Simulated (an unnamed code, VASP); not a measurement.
One calculation of Rb3H, two programs

```xyz
4
Lattice="6.2244 0.0000 0.0000 0.0000 6.2244 0.0000 0.0000 0.0000 6.2244" Properties=species:S:1:pos:R:3 pbc="T T T"
Rb    0.0000    3.1122    3.1122
Rb    3.1122    0.0000    3.1122
Rb    3.1122    3.1122    0.0000
H     0.0000    0.0000    0.0000
```

Alike in both runs: functional PBE; k mesh 8 × 8 × 8; occupations gaussian, width 0.1 eV; no spin polarisation.

The unnamed code relaxed the structure, and its values are those at the end. VASP's run is a single point on that final structure, the one shown.

|  | VASP | unnamed code |
| --- | --- | --- |
| version | VASP 6.6.1 | unnamed code |
| potentials or method | VASP PAW PBE potentials, release 64 (Rb_sv, H) | scalar-relativistic, plane waves, PAW |
| plane-wave cutoff (eV) | 520 | 420 |
| valence electrons in the cell | 28 | 28 |

```csv
,VASP,unnamed code,unnamed code less VASP
gap on the k mesh at the Fermi level (eV),none,none,-
pressure (GPa),0.0,0.0,+0.01
```

A gap of «none» marks a metal or a gap that the smearing closes. The functional is the same, so the differences come from potentials, cutoffs and numerics.

Cost of the runs:

- unnamed code: 30 s of wall time on 1 thread of an Intel Xeon Platinum 8488C (Sapphire Rapids), started by `dft run input.yaml --threads 1 --pin off --max-ram 2560MiB --backend cpu --events-out ev --progress --plain --runs-dir out`.

Each time is that of a single run on a shared host, so it is rough. The unnamed code's time covers its whole relaxation, of 4 steps. The unnamed code was a development build.
